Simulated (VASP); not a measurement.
# MnS (Fm-3m) in VASP: a series of runs

Aim: see how the results for MnS move with the level of theory and the settings. Levels: revPBE+D3(BJ), revPBE, PBE-based screened hybrid with 15 % exact exchange, BLYP+D4, RPBE. Tasks: single point, relaxation of cell and atoms.

All numbers are computed with VASP 6.6.1; they aren't measurements. Logs are shortened: lines on timing, memory, paths and dates and some standing lists are left out, and cuts for length are marked.

## (1) The cell of the first run

It takes space group Fm-3m (No. 225, cubic). The conventional cell has a = 5.022 Å, b = 5.022 Å, c = 5.022 Å, α = 90.00°, β = 90.00°, γ = 90.00°. Within 3.3 Å of Mn (site symmetry m-3m) lie 6 S at 2.51 Å. S (site symmetry m-3m) has 6 Mn at 2.51 Å within 3.3 Å.

## (2) Single point, revPBE+D3(BJ), collinear spin, ferromagnetic start

The input, INCAR:

```
SYSTEM = MnS
PREC     = Accurate       ! precision mode
ENCUT    = 520            ! plane-wave cutoff, eV
EDIFF    = 1E-6           ! SCF threshold, eV
ISMEAR   = -1             ! smearing method
SIGMA    = 0.05           ! smearing width, eV
LREAL    = .FALSE.        ! projectors in reciprocal space
LASPH    = .TRUE.         ! aspherical terms in the spheres
NELM     = 150            ! most SCF steps
ALGO     = Normal         ! electronic algorithm
ISIF     = 2              ! what is computed and relaxed
LWAVE    = .FALSE.        ! write WAVECAR
LCHARG   = .FALSE.        ! write CHGCAR
ISPIN    = 2              ! spin polarisation
MAGMOM   = 4 0            ! initial moments
LORBIT   = 11             ! projections on sites
LMAXMIX  = 4              ! l up to which the mixer works
GGA      = RE             ! functional
IVDW     = 12             ! dispersion correction
NBANDS   = 20             ! bands
```

The input, KPOINTS:

```
regular mesh
0
G
  7 7 7
  0 0 0
```

The input, POSCAR:

```
MnS
1.0
    0.0000000000      2.5108625714      2.5108625714
    2.5108625714      0.0000000000      2.5108625714
    2.5108625714      2.5108625714      0.0000000000
Mn S
1 1
Direct
    0.0000000000      0.0000000000      0.0000000000
    0.5000000000      0.5000000000      0.5000000000
```

Potentials or basis: VASP PAW PBE potentials, release 64 (Mn_pv, S).

Started as:

```console
$ cat potpaw_PBE.64/Mn_pv/POTCAR potpaw_PBE.64/S/POTCAR > POTCAR
$ mpirun -np 1 vasp_std > vasp.out
```

OUTCAR:

```text
SYSTEM = MnS
   PREC = Accurate
   ENCUT = 520
   EDIFF = 1E-6
   ISMEAR = -1
   LREAL = .FALSE.
   LASPH = .TRUE.
   NELM = 150
   ISIF = 2
   ISPIN = 2
   LORBIT = 11
   GGA = RE
   IVDW = 12
 IVDW          = 12

 ion  position               nearest neighbor table
   1  0.000  0.000  0.000-   2 2.51   2 2.51   2 2.51   2 2.51   2 2.51   2 2.51
   2  0.500  0.500  0.500-   1 2.51   1 2.51   1 2.51   1 2.51   1 2.51   1 2.51

  LATTYP: Found a face centered cubic cell.
 ALAT       =     5.0217251428

  Lattice vectors:

 A1 = (   0.0000000000,   2.5108625714,   2.5108625714)
 A2 = (   2.5108625714,   0.0000000000,   2.5108625714)
 A3 = (   2.5108625714,   2.5108625714,   0.0000000000)

Analysis of symmetry for initial positions (statically):
=====================================================================
 Subroutine PRICEL returns:
 Original cell was already a primitive cell.

 Routine SETGRP: Setting up the symmetry group for a
 face centered cubic supercell.

 Subroutine GETGRP returns: Found 48 space group operations
 (whereof 48 operations were pure point group operations)
 out of a pool of 48 trial point group operations.

The static configuration has the point symmetry O_h .

Analysis of symmetry for dynamics (positions and initial velocities):
=====================================================================
 Subroutine PRICEL returns:
 Original cell was already a primitive cell.

 Routine SETGRP: Setting up the symmetry group for a
 face centered cubic supercell.

 Subroutine GETGRP returns: Found 48 space group operations
 (whereof 48 operations were pure point group operations)
 out of a pool of 48 trial point group operations.

The dynamic configuration has the point symmetry O_h .

Analysis of structural, dynamic, and magnetic symmetry:
=====================================================================
 Subroutine PRICEL returns:
 Original cell was already a primitive cell.

 Routine SETGRP: Setting up the symmetry group for a
 face centered cubic supercell.

 Subroutine GETGRP returns: Found 48 space group operations
 (whereof 48 operations were pure point group operations)
 out of a pool of 48 trial point group operations.

The overall configuration has the point symmetry O_h .

 Subroutine INISYM returns: Found 48 space group operations
 (whereof 48 operations are pure point group operations),
 and found     1 'primitive' translations

[... 110 lines left out ...]
  volume/ion in A,a.u.               =      15.83       106.82
  Fermi-wavevector in a.u.,A,eV,Ry     =   1.380892  2.609508 25.944447  1.906863
  Thomas-Fermi vector in A             =   2.505727
   LORBIT       =     11    0 simple, 1 ext, 2 COOP (PROOUT), +10 PAW based schemes
   GGA     = RE    functional components
   LHFCALC =     F    Hartree Fock is set to
   AEXX    =    0.0000 exact exchange contribution
   IVDW    =    12    specifies the selected vdW correction
   LEPSILON=     F    determine dielectric tensor
   LRPA    =     F    only Hartree local field effects (RPA)
 spin polarized calculation
  energy-cutoff  :      520.00
  volume of cell :       31.66
 maximum number of plane-waves:       877
   NGX = 13   NGY = 13   NGZ = 13

 number of electron      19.0000007 magnetization       4.4715349

 Free energy of the ion-electron system (eV)
  ---------------------------------------------------
  ext. energy  EPLUGINS =         0.00000000
  ---------------------------------------------------
  free energy    TOTEN  =       -13.48219433 eV

  energy without entropy =      -13.47228962  energy(sigma->0) =      -13.47724198

 E-fermi :   7.9850     XC(G=0): -11.1047

 val. band max:        7.9534464922   @ k =   0.4286   0.1429   0.0000
 cond. band min:       8.0596530772   @ k =   0.0000   0.0000   0.0000
 fundamental gap:      0.1062065850
 Fermi energy:         7.9849657543

 spin component 1

 k-point     1 :       0.0000    0.0000    0.0000
  band No.  band energies     occupation
      1     -42.6495      1.00000
      2     -42.6495      1.00000
      3     -42.6495      1.00000
      4      -7.3760      1.00000
      5       4.5277      1.00000
      6       4.5277      1.00000
[... 436 lines left out ...]
      6       1.9741      1.00000
[... 12 lines left out ...]
     19      24.3332      0.00000
     20      25.7364      0.00000
 Fermi energy:         7.9849657543

 spin component 2

 k-point     1 :       0.0000    0.0000    0.0000
  band No.  band energies     occupation
      1     -38.3007      1.00000
      2     -38.3007      1.00000
      3     -38.3007      1.00000
      4      -7.0730      1.00000
      5       6.1983      1.00000
      6       6.1983      1.00000
[... 449 lines left out ...]
     19      24.8999      0.00000
     20      26.3644      0.00000

------------------------ aborting loop because EDIFF is reached ----------------------------------------

 Edisp (eV)   -1.77667

 E8    (eV) :    -1.2131

  FORCE on cell =-STRESS in cart. coord.  units (eV):
  Direction    XX          YY          ZZ          XY          YZ          ZX
  --------------------------------------------------------------------------------------
  -------------------------------------------------------------------------------------
  Total      -0.00917    -0.00917    -0.00917     0.00000     0.00000     0.00000
  in kB      -0.46409    -0.46409    -0.46409     0.00000     0.00000     0.00000
  external pressure =       -0.46 kB  Pullay stress =        0.00 kB

 VOLUME and BASIS-vectors are now :
 -----------------------------------------------------------------------------
  energy-cutoff  :      520.00
  volume of cell :       31.66
      direct lattice vectors                 reciprocal lattice vectors
     0.000000000  2.510862571  2.510862571    -0.199134754  0.199134754  0.199134754
     2.510862571  0.000000000  2.510862571     0.199134754 -0.199134754  0.199134754
     2.510862571  2.510862571  0.000000000     0.199134754  0.199134754 -0.199134754

 POSITION                                       TOTAL-FORCE (eV/Angst)
 -----------------------------------------------------------------------------------
      0.00000      0.00000      0.00000         0.000000      0.000000      0.000000
      2.51086      2.51086      2.51086        -0.000000     -0.000000     -0.000000
 -----------------------------------------------------------------------------------
    total drift:                               -0.000000      0.000000      0.000000

  FREE ENERGIE OF THE ION-ELECTRON SYSTEM (eV)
  ---------------------------------------------------
  free  energy   TOTEN  =       -15.2588672479 eV

  energy  without entropy=      -15.2489625330  energy(sigma->0) =      -15.25391489

 total charge

# of ion       s       p       d       tot
------------------------------------------
    1        0.232   6.198   4.975  11.405
    2        1.330   2.437   0.000   3.768
--------------------------------------------------
tot          1.562   8.635   4.975  15.172

 magnetization (x)

# of ion       s       p       d       tot
------------------------------------------
    1        0.054   0.045   3.978   4.077
    2        0.028   0.061   0.000   0.089
--------------------------------------------------
tot          0.082   0.106   3.978   4.166
```

OSZICAR:

```text
N       E                     dE             d eps       ncg     rms          rms(c)
DAV:   1     0.162245242667E+03    0.16225E+03   -0.10157E+04  1600   0.101E+03
DAV:   2    -0.618032872777E+01   -0.16843E+03   -0.15856E+03  1656   0.297E+02
DAV:   3    -0.144833127140E+02   -0.83030E+01   -0.81886E+01  1868   0.708E+01
DAV:   4    -0.145821121420E+02   -0.98799E-01   -0.98726E-01  1780   0.786E+00
DAV:   5    -0.145834181730E+02   -0.13060E-02   -0.13060E-02  1820   0.947E-01    0.130E+01
DAV:   6    -0.135953274179E+02    0.98809E+00   -0.54769E+00  1764   0.288E+01    0.115E+01
DAV:   7    -0.134797142318E+02    0.11561E+00   -0.80331E-01  1752   0.126E+01    0.675E+00
DAV:   8    -0.134852090820E+02   -0.54949E-02   -0.31482E-02  1752   0.150E+00    0.381E+00
DAV:   9    -0.134794143469E+02    0.57947E-02   -0.18689E-02  1712   0.124E+00    0.560E-01
DAV:  10    -0.134823212290E+02   -0.29069E-02   -0.39499E-03  1716   0.528E-01    0.184E-01
DAV:  11    -0.134821173252E+02    0.20390E-03   -0.54777E-04  1780   0.158E-01    0.112E-01
DAV:  12    -0.134821658179E+02   -0.48493E-04   -0.12366E-04  1768   0.901E-02    0.749E-02
DAV:  13    -0.134821858974E+02   -0.20080E-04   -0.17040E-05  1724   0.434E-02    0.519E-02
DAV:  14    -0.134821933558E+02   -0.74584E-05   -0.52934E-06  1700   0.204E-02    0.118E-02
DAV:  15    -0.134821943886E+02   -0.10328E-05   -0.11271E-06  1448   0.103E-02    0.307E-03
DAV:  16    -0.134821943336E+02    0.54971E-07   -0.15001E-07   864   0.316E-03
   1 F= -.15258867E+02 E0= -.15253915E+02  d E =-.990471E-02  mag=     4.4716
```

stdout:

```text
POSCAR found type information on POSCAR MnS
 POSCAR found :  2 types and       2 ions
 scaLAPACK will be used
 -----------------------------------------------------------------------------
|                                                                             |
|                                                                             |
|     You enforced a specific xc type in the INCAR file but a different       |
|     I HOPE YOU KNOW WHAT YOU ARE DOING!                                     |
|                                                                             |
 -----------------------------------------------------------------------------

 LDA part: xc-table for (Slater+PW92), standard interpolation
 POSCAR, INCAR and KPOINTS ok, starting setup
 FFT: planning ... GRIDC
 FFT: planning ... GRID_SOFT
 FFT: planning ... GRID
 WAVECAR not read
 entering main loop
```

Wall time 19 s (1 thread of Intel Xeon 8481C, shared host); peak memory 0.19 GiB.

What came out:

```yaml
Free_energy: -15.2589 eV
Pressure: 0.0 GPa
Net_moment: 4.47 μB per cell
Site_moments: Mn +4.08; S +0.09 μB
Valence_electrons_inside_the_program's_atomic_spheres: Mn 11.40; S 3.77
Dispersion_energy_per_atom: -0.888 eV
```

Caveat: the PAW data sets were made with another functional, which shifts forces and pressure a little; a cell with one magnetic atom can't hold antiferromagnetic order, which such compounds often take; semilocal functionals often make such compounds metallic where correlation or magnetic order opens a gap, which also shifts bond lengths. With open d or f shells a metallic result of revPBE can be an artefact of self-interaction; +U or a hybrid may open a gap.

[end of part 1 of 3]
